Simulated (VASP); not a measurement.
# Al9N in VASP: further runs

Al9N is run at these levels: PBE; tasks: single point.

All numbers are computed with VASP 6.6.1; they aren't measurements. Logs are shortened: lines on timing, memory, paths and dates and some standing lists are left out, and cuts for length are marked.

### Step 1. The cell of the first run

The cell holds a slab with vacuum, 10 atoms: a = 2.854 Å, b = 2.854 Å, c = 34.261 Å, α = 90.00°, β = 90.00°, γ = 120.00°.

### Step 2. Single point, PBE

INCAR

```
PREC = Accurate ; ENCUT = 520
EDIFF = 1E-7 ; ISMEAR = 0
SIGMA = 0.1 ; LREAL = F
LASPH = T ; NELM = 60
ALGO = Normal ; ISIF = 2
LWAVE = F ; LCHARG = T
LDIPOL = T ; IDIPOL = 3
DIPOL = 0.5 0.5 0.423 ; GGA = PE
LELF = T ; LVHAR = T
LVACPOTAV = T ; NBANDS = 27
```

KPOINTS

```
regular mesh
0
Gamma
  9 9 1
```

POSCAR

```
Al9N
1.0
    2.8535431553      0.0000000000      0.0000000000
   -1.4267715776      2.4712408633      0.0000000000
    0.0000000000      0.0000000000     34.2605581613
Al N
9 1
Direct
    0.3333333333      0.6666666667      0.1167523302
    0.0000000000      0.0000000000      0.1852090271
    0.6666666667      0.3333333333      0.2536657239
    0.0000000000      0.0000000000      0.3221224208
    0.3333333333      0.6666666667      0.3899858396
    0.0000000000      0.0000000000      0.4578168550
    0.6666666667      0.3333333333      0.5268325041
    0.0000000000      0.0000000000      0.5950901740
    0.3333333333      0.6666666667      0.6643370506
    0.3333333333      0.6666666667      0.7179333698
```

Potentials or basis: VASP PAW PBE potentials, release 64 (Al, N).

The run is started by

```sh
> cat potpaw_PBE.64/Al/POTCAR potpaw_PBE.64/N/POTCAR > POTCAR
> mpirun -np 1 vasp_std > vasp.out
```

OUTCAR:

```text
PREC = Accurate
   ENCUT = 520
   EDIFF = 1E-7
   ISMEAR = 0
   LREAL = F
   LASPH = T
   NELM = 60
   ISIF = 2
   GGA = PE

 ion  position               nearest neighbor table
   1  0.333  0.667  0.117-   2 2.87   2 2.87   2 2.87
   2  0.000  0.000  0.185-   3 2.87   3 2.87   3 2.87   1 2.87   1 2.87   1 2.87
   3  0.667  0.333  0.254-   2 2.87   2 2.87   2 2.87   4 2.87   4 2.87   4 2.87
   4  0.000  0.000  0.322-   5 2.85   5 2.85   5 2.85   3 2.87   3 2.87   3 2.87
   5  0.333  0.667  0.390-   6 2.85   6 2.85   6 2.85   4 2.85   4 2.85   4 2.85
   6  0.000  0.000  0.458-   5 2.85   5 2.85   5 2.85   7 2.88   7 2.88   7 2.88
   7  0.667  0.333  0.527-   8 2.86   8 2.86   8 2.86   6 2.88   6 2.88   6 2.88
   8  0.000  0.000  0.595-   7 2.86   7 2.86   7 2.86   9 2.89   9 2.89   9 2.89
   9  0.333  0.667  0.664-  10 1.84   8 2.89   8 2.89   8 2.89
  10  0.333  0.667  0.718-   9 1.84

  LATTYP: Found a hexagonal cell.
 ALAT       =     2.8535431553
 C/A-ratio  =    12.0063220693

  Lattice vectors:

 A1 = (   2.8535431553,   0.0000000000,   0.0000000000)
 A2 = (  -1.4267715776,   2.4712408633,   0.0000000000)
 A3 = (   0.0000000000,   0.0000000000,  34.2605581613)

Analysis of symmetry for initial positions (statically):
=====================================================================
 Subroutine PRICEL returns:
 Original cell was already a primitive cell.

 Routine SETGRP: Setting up the symmetry group for a
 hexagonal supercell.

 Subroutine GETGRP returns: Found  6 space group operations
 (whereof  6 operations were pure point group operations)
 out of a pool of 24 trial point group operations.

The static configuration has the point symmetry C_3v.

Analysis of symmetry for dynamics (positions and initial velocities):
=====================================================================
 Subroutine PRICEL returns:
 Original cell was already a primitive cell.

 Routine SETGRP: Setting up the symmetry group for a
 hexagonal supercell.

 Subroutine GETGRP returns: Found  6 space group operations
 (whereof  6 operations were pure point group operations)
 out of a pool of 24 trial point group operations.

The dynamic configuration has the point symmetry C_3v.

 Subroutine INISYM returns: Found  6 space group operations
 (whereof  6 operations are pure point group operations),
 and found     1 'primitive' translations

----------------------------------------------------------------------------------------

                                     Primitive cell

[... 107 lines left out ...]
   EFERMI =   0.00;   METHOD = LEGACY
   ISMEAR =     0;   SIGMA  =   0.10  broadening in eV -4-tet -1-fermi 0-gaus
   EFERMI_NEDOS =   21; number of points for ismear=-14 and -15
   IALGO  =     38    algorithm
   IMIX   =      4    mixing-type and parameters
     AMIX     =   0.40;   BMIX     =  1.00
     AMIX_MAG =   1.60;   BMIX_MAG =  1.00
  volume/ion in A,a.u.               =      24.16       163.04
  Fermi-wavevector in a.u.,A,eV,Ry     =   0.834501  1.576978  9.474986  0.696392
  Thomas-Fermi vector in A             =   1.947903
   LORBIT       =      0    0 simple, 1 ext, 2 COOP (PROOUT), +10 PAW based schemes
   GGA     = PE    functional components
   LHFCALC =     F    Hartree Fock is set to
   AEXX    =    0.0000 exact exchange contribution
   IVDW    =     0    specifies the selected vdW correction
   LEPSILON=     F    determine dielectric tensor
   LRPA    =     F    only Hartree local field effects (RPA)
 non-spin polarized calculation
 Gauss-broadening in eV      SIGMA  =   0.10
  energy-cutoff  :      520.00
  volume of cell :      241.60
 maximum number of plane-waves:      6547
 NGX is ok and might be reduce to    24

 number of electron      32.0000000 magnetization

 dipolmoment           0.000000      0.000000      0.174436 electrons x Angstroem

 Free energy of the ion-electron system (eV)
  ---------------------------------------------------
  ext. energy  EPLUGINS =         0.00000000
  ---------------------------------------------------
  free energy    TOTEN  =       -37.64667123 eV

  energy without entropy =      -37.61822866  energy(sigma->0) =      -37.63244995

 E-fermi :   2.7493     XC(G=0):  -7.1753

 val. band max:        2.6813861077   @ k =   0.0000   0.0000   0.0000
 cond. band min:       2.7571272058   @ k =   0.3333   0.2222   0.0000
 fundamental gap:      0.0757410980
 Fermi energy:         2.7493231307

 k-point     1 :       0.0000    0.0000    0.0000
  band No.  band energies     occupation
      1     -11.1068      2.00000
      2      -8.3197      2.00000
      3      -8.0428      2.00000
      4      -7.6723      2.00000
      5      -7.0867      2.00000
      6      -6.3652      2.00000
[... 349 lines left out ...]
     26       4.2768      0.00000
     27       4.5182      0.00000

------------------------ aborting loop because EDIFF is reached ----------------------------------------

  FORCE on cell =-STRESS in cart. coord.  units (eV):
  Direction    XX          YY          ZZ          XY          YZ          ZX
  --------------------------------------------------------------------------------------
  -------------------------------------------------------------------------------------
  Total       -1.8165224     -1.8165224     -0.2077671     -0.0000000     -0.0000000     -0.0000000
  in kB      -12.0464026    -12.0464026     -1.3778232     -0.0000000     -0.0000000     -0.0000000
  external PRESSURE =      -8.4902095 kB  Pullay stress =       0.0000000 kB

 VOLUME and BASIS-vectors are now :
 -----------------------------------------------------------------------------
  energy-cutoff  :      520.00
  volume of cell :      241.60
      direct lattice vectors                 reciprocal lattice vectors
     2.853543155  0.000000000  0.000000000     0.350441520  0.202327506  0.000000000
    -1.426771578  2.471240863  0.000000000     0.000000000  0.404655012  0.000000000
     0.000000000  0.000000000 34.260558161     0.000000000  0.000000000  0.029188083

 POSITION                                       TOTAL-FORCE (eV/Angst)
 -----------------------------------------------------------------------------------
     -0.00000      1.64749      4.00000        -0.000000     -0.000000     -0.060926
      0.00000      0.00000      6.34536        -0.000000     -0.000000      0.034648
      1.42677      0.82375      8.69073        -0.000000     -0.000000      0.001238
      0.00000      0.00000     11.03609         0.000000     -0.000000     -0.046648
     -0.00000      1.64749     13.36113         0.000000     -0.000000      0.066731
      0.00000      0.00000     15.68506        -0.000000     -0.000000      0.144603
      1.42677      0.82375     18.04958         0.000000     -0.000000     -0.242156
      0.00000      0.00000     20.38812        -0.000000     -0.000000      0.355713
     -0.00000      1.64749     22.76056         0.000000     -0.000000     -0.276834
     -0.00000      1.64749     24.59680         0.000000      0.000000      0.023632
 -----------------------------------------------------------------------------------
    total drift:                                0.000000     -0.000000      0.000269

  FREE ENERGIE OF THE ION-ELECTRON SYSTEM (eV)
  ---------------------------------------------------
  free  energy   TOTEN  =       -37.6466712304 eV

  energy  without entropy=      -37.6182286629  energy(sigma->0) =      -37.63244995

 vacuum level on the upper side and lower side of the slab        11.252         6.773
```

stdout:

```text
POSCAR found type information on POSCAR AlN
 POSCAR found :  2 types and      10 ions
 scaLAPACK will be used
 LDA part: xc-table for (Slater+PW92), standard interpolation
 POSCAR, INCAR and KPOINTS ok, starting setup
 FFT: planning ... GRIDC
 FFT: planning ... GRID_SOFT
 FFT: planning ... GRID
 WAVECAR not read
 entering main loop
 -----------------------------------------------------------------------------
|                                                                             |
|           W    W    AA    RRRRR   N    N  II  N    N   GGGG   !!!           |
|           W    W   A  A   R    R  NN   N  II  NN   N  G    G  !!!           |
|           W    W  A    A  R    R  N N  N  II  N N  N  G       !!!           |
|           W WW W  AAAAAA  RRRRR   N  N N  II  N  N N  G  GGG   !            |
|           WW  WW  A    A  R   R   N   NN  II  N   NN  G    G                |
|           W    W  A    A  R    R  N    N  II  N    N   GGGG   !!!           |
|                                                                             |
|     Did not find any points to average over, which means that no vacuum     |
|     field-free region was found. Please increase the size of  your cell     |
|     in the dimension of the dipole correction to obtain accurate            |
|     workfunction values.                                                    |
|                                                                             |
 -----------------------------------------------------------------------------
```

It took 10 min on 1 thread of Intel Xeon Platinum 8375C at 2.90GHz (Ice Lake), shared host; peak memory 0.37 GiB.

Results:

```yaml
Free_energy: -37.6467 eV
Largest_force: 0.356 eV/Å
Band_gap_on_the_k_mesh: zero (bands 16 and 17 overlap by 2.39 eV)
```

Forces in eV/Å, atoms in the order of the input:
```
Al   0.000  0.000 -0.061
Al   0.000  0.000  0.035
Al   0.000  0.000  0.001
Al   0.000  0.000 -0.047
Al   0.000  0.000  0.067
Al   0.000  0.000  0.145
Al   0.000  0.000 -0.242
Al   0.000  0.000  0.356
Al   0.000  0.000 -0.277
N    0.000  0.000  0.024
```

(Part 1 of 2 ends here.)

The gap in the log of VASP goes by the Fermi energy; the results here count the filled bands.